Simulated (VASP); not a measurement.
# Zr3GeO (Pm-3m) in VASP: single point with PBE

Aim: the single point of Zr3GeO with PBE.

Everything below comes from runs of VASP 6.6.1. Logs are shortened: lines on timing, memory, paths and dates and some standing lists are left out, and cuts for length are marked.

## (1) The cell of the first run

It takes space group Pm-3m (No. 221, cubic). The conventional cell has a = 4.335 Å, b = 4.335 Å, c = 4.335 Å, α = 90.00°, β = 90.00°, γ = 90.00°. Within 4.0 Å of Ge (site symmetry m-3m) lie 12 Zr at 3.07 Å and 8 O at 3.75 Å. Within 2.9 Å of Zr (site symmetry 4/mmm) lie 2 O at 2.17 Å. Within 2.9 Å of O (site symmetry m-3m) lie 6 Zr at 2.17 Å.

## (2) Single point, PBE

Contents of INCAR:

```
SYSTEM = Zr3GeO
PREC = Accurate
ENCUT = 600
EDIFF = 1E-6
ISMEAR = -1
SIGMA = 0.0353
LREAL = .False.
LASPH = .True.
NELM = 120
ALGO = Normal
ISIF = 2
LWAVE = .False.
LCHARG = .False.
GGA = PE
NBANDS = 36
GGA_COMPAT = .False.
```

Contents of KPOINTS:

```
regular mesh
0
Gamma
  8 8 8
  0 0 0
```

Contents of POSCAR:

```
Zr3GeO
1.0
    4.3351100000      0.0000000000      0.0000000000
    0.0000000000      4.3351100000      0.0000000000
    0.0000000000      0.0000000000      4.3351100000
Ge Zr O
1 3 1
Direct
    0.5000000000      0.5000000000      0.5000000000
    0.5000000000      0.0000000000      0.0000000000
    0.0000000000      0.5000000000      0.0000000000
    0.0000000000      0.0000000000      0.5000000000
    0.0000000000      0.0000000000      0.0000000000
```

Potentials or basis: VASP PAW PBE potentials, release 64 (Ge_d, Zr_sv, O).

Launch:

```bash
> cat potpaw_PBE.64/Ge_d/POTCAR potpaw_PBE.64/Zr_sv/POTCAR potpaw_PBE.64/O/POTCAR > POTCAR
> mpirun -np 1 vasp_std > vasp.out
```

OUTCAR:

```text
SYSTEM = Zr3GeO
   PREC = Accurate
   ENCUT = 600
   EDIFF = 1E-6
   ISMEAR = -1
   LREAL = .False.
   LASPH = .True.
   NELM = 120
   ISIF = 2
   GGA = PE

 ion  position               nearest neighbor table
   1  0.500  0.500  0.500-   2 3.07   3 3.07   4 3.07   2 3.07   3 3.07   2 3.07   4 3.07   2 3.07
                             3 3.07   4 3.07   3 3.07   4 3.07
   2  0.500  0.000  0.000-   5 2.17   5 2.17   4 3.07   1 3.07   1 3.07   4 3.07   1 3.07   3 3.07
                             1 3.07   3 3.07   4 3.07   3 3.07   4 3.07   3 3.07
   3  0.000  0.500  0.000-   5 2.17   5 2.17   4 3.07   1 3.07   1 3.07   4 3.07   2 3.07   4 3.07
                             2 3.07   4 3.07   1 3.07   2 3.07   1 3.07   2 3.07
   4  0.000  0.000  0.500-   5 2.17   5 2.17   3 3.07   1 3.07   2 3.07   3 3.07   2 3.07   1 3.07
                             3 3.07   3 3.07   1 3.07   2 3.07   2 3.07   1 3.07
   5  0.000  0.000  0.000-   2 2.17   3 2.17   4 2.17   4 2.17   3 2.17   2 2.17

  LATTYP: Found a simple cubic cell.
 ALAT       =     4.3351100000

  Lattice vectors:

 A1 = (   4.3351100000,   0.0000000000,   0.0000000000)
 A2 = (   0.0000000000,   4.3351100000,   0.0000000000)
 A3 = (   0.0000000000,   0.0000000000,   4.3351100000)

Analysis of symmetry for initial positions (statically):
=====================================================================
 Subroutine PRICEL returns:
 Original cell was already a primitive cell.

 Routine SETGRP: Setting up the symmetry group for a
 simple cubic supercell.

 Subroutine GETGRP returns: Found 48 space group operations
 (whereof 48 operations were pure point group operations)
 out of a pool of 48 trial point group operations.

The static configuration has the point symmetry O_h .

Analysis of symmetry for dynamics (positions and initial velocities):
=====================================================================
 Subroutine PRICEL returns:
 Original cell was already a primitive cell.

 Routine SETGRP: Setting up the symmetry group for a
 simple cubic supercell.

 Subroutine GETGRP returns: Found 48 space group operations
 (whereof 48 operations were pure point group operations)
 out of a pool of 48 trial point group operations.

The dynamic configuration has the point symmetry O_h .

 Subroutine INISYM returns: Found 48 space group operations
 (whereof 48 operations are pure point group operations),
 and found     1 'primitive' translations

----------------------------------------------------------------------------------------

                                     Primitive cell

  volume of cell :      81.4705

  direct lattice vectors                    reciprocal lattice vectors
     4.335110000  0.000000000  0.000000000     0.230674654  0.000000000  0.000000000
     0.000000000  4.335110000  0.000000000     0.000000000  0.230674654  0.000000000
     0.000000000  0.000000000  4.335110000     0.000000000  0.000000000  0.230674654

  length of vectors
     4.335110000  4.335110000  4.335110000     0.230674654  0.230674654  0.230674654

  position of ions in fractional coordinates (direct lattice)
     0.500000000  0.500000000  0.500000000
     0.500000000  0.000000000  0.000000000
     0.000000000  0.500000000  0.000000000
     0.000000000  0.000000000  0.500000000
     0.000000000  0.000000000  0.000000000

  ion indices of the primitive-cell ions
   primitive index   ion index
                 1           1
                 2           2
                 3           3
                 4           4
                 5           5

----------------------------------------------------------------------------------------

 KPOINTS: regular mesh

Automatic generation of k-mesh.
 Grid dimensions read from file:
 generate k-points for:    8    8    8

 Generating k-lattice:

  Cartesian coordinates                     Fractional coordinates (reciprocal lattice)
     0.028834332  0.000000000  0.000000000     0.125000000  0.000000000  0.000000000
     0.000000000  0.028834332  0.000000000     0.000000000  0.125000000  0.000000000
     0.000000000  0.000000000  0.028834332     0.000000000  0.000000000  0.125000000

  Length of vectors
     0.028834332  0.028834332  0.028834332

  Shift w.r.t. Gamma in fractional coordinates (k-lattice)
     0.000000000  0.000000000  0.000000000

 Subroutine IBZKPT returns following result:
 ===========================================

 Found     35 irreducible k-points:

 Following reciprocal coordinates:
            Coordinates               Weight
  0.000000  0.000000  0.000000      1.000000
  0.125000  0.000000  0.000000      6.000000
  0.250000  0.000000  0.000000      6.000000
  0.375000  0.000000  0.000000      6.000000
  0.500000  0.000000  0.000000      3.000000
  0.125000  0.125000  0.000000     12.000000
[... 16 lines left out ...]
  0.375000  0.375000  0.125000     24.000000
  0.500000  0.375000  0.125000     24.000000
 [... further k-points ...]
   k-points           NKPTS =     35   k-points in BZ     NKDIM =     35   number of bands    NBANDS=     36
   number of dos      NEDOS =    301   number of ions     NIONS =      5
   total plane-waves  NPLWV =  46656
   dimension x,y,z NGX =    36 NGY =   36 NGZ =   36
   dimension x,y,z NGXF=    72 NGYF=   72 NGZF=   72
   ions per type =               1   3   1
   NGX,Y,Z   is equivalent  to a cutoff of  13.81, 13.81, 13.81 a.u.
   NGXF,Y,Z  is equivalent  to a cutoff of  27.61, 27.61, 27.61 a.u.
 SYSTEM =  Zr3GeO
   PREC   = accura    normal or accurate (medium, high low for compatibility)
   ISTART =      0    job   : 0-new  1-cont  2-samecut
   ICHARG =      2    charge: 1-file 2-atom 10-const
   ISPIN  =      1    spin polarized calculation?
   LNONCOLLINEAR =      F non collinear calculations
   LSORBIT =      F    spin-orbit coupling
   LASPH  =      T    aspherical Exc in radial PAW
   ENCUT  =  600.0 eV  44.10 Ry    6.64 a.u.   8.66  8.66  8.66*2*pi/ulx,y,z
   NELM   =    120;   NELMIN=  2; NELMDL= -5     # of ELM steps
   EDIFF  = 0.1E-05   stopping-criterion for ELM
   LREAL  =      F    real-space projection
   EDIFFG = 0.1E-04   stopping-criterion for IOM
   NSW    =      0    number of steps for IOM
   IBRION =     -1    ionic relax: 0-MD 1-quasi-New 2-CG
   NFREE  =      0    steps in history (QN), initial steepest desc. (CG)
   ISIF   =      2    stress and relaxation
   ISYM   =      2    0-nonsym 1-usesym 2-fastsym
   POTIM  = 0.5000    time-step for ionic-motion
   TEBEG  =    0.0;   TEEND  =   0.0 temperature during run
   PSTRESS=    0.0 pullay stress
   NELECT =      56.0000    total number of electrons
   NUPDOWN=      -1.0000    fix difference up-down
   EMIN   =  10.00;   EMAX   =-10.00  energy-range for DOS
   EFERMI =   0.00;   METHOD = LEGACY
   ISMEAR =    -1;   SIGMA  =   0.04  broadening in eV -4-tet -1-fermi 0-gaus
   EFERMI_NEDOS =   21; number of points for ismear=-14 and -15
   IALGO  =     38    algorithm
   IMIX   =      4    mixing-type and parameters
     AMIX     =   0.40;   BMIX     =  1.00
     AMIX_MAG =   1.60;   BMIX_MAG =  1.00
  volume/ion in A,a.u.               =      16.29       109.96
  Fermi-wavevector in a.u.,A,eV,Ry     =   1.444788  2.730253 28.400960  2.087412
  Thomas-Fermi vector in A             =   2.563043
   LORBIT       =      0    0 simple, 1 ext, 2 COOP (PROOUT), +10 PAW based schemes
   GGA     = PE    functional components
   LHFCALC =     F    Hartree Fock is set to
   AEXX    =    0.0000 exact exchange contribution
   IVDW    =     0    specifies the selected vdW correction
   LEPSILON=     F    determine dielectric tensor
   LRPA    =     F    only Hartree local field effects (RPA)
 non-spin polarized calculation
  energy-cutoff  :      600.00
  volume of cell :       81.47
 maximum number of plane-waves:      2800
 NGX is ok and might be reduce to    36

 number of electron      56.0000007 magnetization

 Free energy of the ion-electron system (eV)
  ---------------------------------------------------
  ext. energy  EPLUGINS =         0.00000000
  ---------------------------------------------------
  free energy    TOTEN  =       -40.71584579 eV

  energy without entropy =      -40.69211282  energy(sigma->0) =      -40.70397930

 E-fermi :  10.5451     XC(G=0): -11.9468

 val. band max:       10.5282269880   @ k =   0.3750   0.1250   0.1250
 cond. band min:      10.5610042149   @ k =   0.5000   0.5000   0.0000
 fundamental gap:      0.0327772269
 Fermi energy:        10.5450986959

 k-point     1 :       0.0000    0.0000    0.0000
  band No.  band energies     occupation
      1     -38.5087      2.00000
      2     -38.2415      2.00000
      3     -38.2415      2.00000
      4     -17.1323      2.00000
      5     -17.1323      2.00000
      6     -17.1323      2.00000
[... 28 lines left out ...]
     35      14.0386      0.00000
     36      14.0395      0.00000

 k-point     2 :       0.1250    0.0000    0.0000
  band No.  band energies     occupation
      1     -38.4997      2.00000
      2     -38.2504      2.00000
      3     -38.2414      2.00000
      4     -17.1283      2.00000
      5     -17.1119      2.00000
      6     -17.1119      2.00000
[... 28 lines left out ...]
     35      14.0485      0.00000
     36      14.3416      0.00000

 k-point     3 :       0.2500    0.0000    0.0000
  band No.  band energies     occupation
      1     -38.4747      2.00000
      2     -38.2751      2.00000
      3     -38.2411      2.00000
      4     -17.1140      2.00000
      5     -17.0576      2.00000
      6     -17.0576      2.00000
[... 28 lines left out ...]
     35      14.0270      0.00000
     36      14.6411      0.00000

 k-point     4 :       0.3750    0.0000    0.0000
  band No.  band energies     occupation
      1     -38.4411      2.00000
      2     -38.3085      2.00000
      3     -38.2408      2.00000
      4     -17.0886      2.00000
      5     -16.9932      2.00000
      6     -16.9932      2.00000
[... 28 lines left out ...]
     35      13.4576      0.00000
     36      14.3197      0.00000

 k-point     5 :       0.5000    0.0000    0.0000
  band No.  band energies     occupation
      1     -38.4204      2.00000
      2     -38.3291      2.00000
      3     -38.2407      2.00000
      4     -17.0723      2.00000
      5     -16.9618      2.00000
      6     -16.9618      2.00000
[... 655 lines left out ...]
 k-point    22 :       0.5000    0.2500    0.1250
  band No.  band energies     occupation
      1     -38.3883      2.00000
      2     -38.3283      2.00000
      3     -38.2709      2.00000
      4     -17.6970      2.00000
      5     -16.7725      2.00000
      6     -16.7512      2.00000
[... 28 lines left out ...]
     35      13.5284      0.00000
     36      14.5983      0.00000

 k-point    23 :       0.3750    0.3750    0.1250
  band No.  band energies     occupation
      1     -38.3810      2.00000
      2     -38.3152      2.00000
      3     -38.2905      2.00000
      4     -17.8117      2.00000
      5     -16.8280      2.00000
      6     -16.7168      2.00000
[... 28 lines left out ...]
     35      13.9134      0.00000
     36      14.3012      0.00000

 k-point    24 :       0.5000    0.3750    0.1250
  band No.  band energies     occupation
      1     -38.3609      2.00000
      2     -38.3279      2.00000
      3     -38.2973      2.00000
      4     -17.8691      2.00000
      5     -16.8582      2.00000
      6     -16.6744      2.00000
[... 28 lines left out ...]
     35      13.9110      0.00000
     36      14.1270      0.00000

 [... further k-points ...]

------------------------ aborting loop because EDIFF is reached ----------------------------------------

  FORCE on cell =-STRESS in cart. coord.  units (eV):
  Direction    XX          YY          ZZ          XY          YZ          ZX
  --------------------------------------------------------------------------------------
  -------------------------------------------------------------------------------------
  Total        4.7879498      4.7879498      4.7879498      0.0000000     -0.0000000     -0.0000000
  in kB       94.1585596     94.1585596     94.1585596      0.0000000     -0.0000000     -0.0000000
  external PRESSURE =      94.1585596 kB  Pullay stress =       0.0000000 kB

 VOLUME and BASIS-vectors are now :
 -----------------------------------------------------------------------------
  energy-cutoff  :      600.00
  volume of cell :       81.47
      direct lattice vectors                 reciprocal lattice vectors
     4.335110000  0.000000000  0.000000000     0.230674654  0.000000000  0.000000000
     0.000000000  4.335110000  0.000000000     0.000000000  0.230674654  0.000000000
     0.000000000  0.000000000  4.335110000     0.000000000  0.000000000  0.230674654

 POSITION                                       TOTAL-FORCE (eV/Angst)
 -----------------------------------------------------------------------------------
      2.16756      2.16756      2.16756         0.000000      0.000000      0.000000
      2.16756      0.00000      0.00000         0.000000      0.000000      0.000000
      0.00000      2.16756      0.00000         0.000000      0.000000      0.000000
      0.00000      0.00000      2.16756         0.000000      0.000000      0.000000
      0.00000      0.00000      0.00000         0.000000      0.000000      0.000000
 -----------------------------------------------------------------------------------
    total drift:                                0.000000      0.000000      0.000000

  FREE ENERGIE OF THE ION-ELECTRON SYSTEM (eV)
  ---------------------------------------------------
  free  energy   TOTEN  =       -40.7158457936 eV

  energy  without entropy=      -40.6921128162  energy(sigma->0) =      -40.70397930
```

It took 2 min on 1 thread of Intel Xeon 8481C, shared host; peak memory 0.28 GiB.

What came out:

```yaml
Free_energy: -40.7158 eV
Pressure: 9.4 GPa
Band_gap_on_the_k_mesh: zero (bands 28 and 29 overlap by 1.06 eV)
```

Caveat: the cell stands under pressure.

The gap in the log of VASP goes by the Fermi energy; the results here count the filled bands.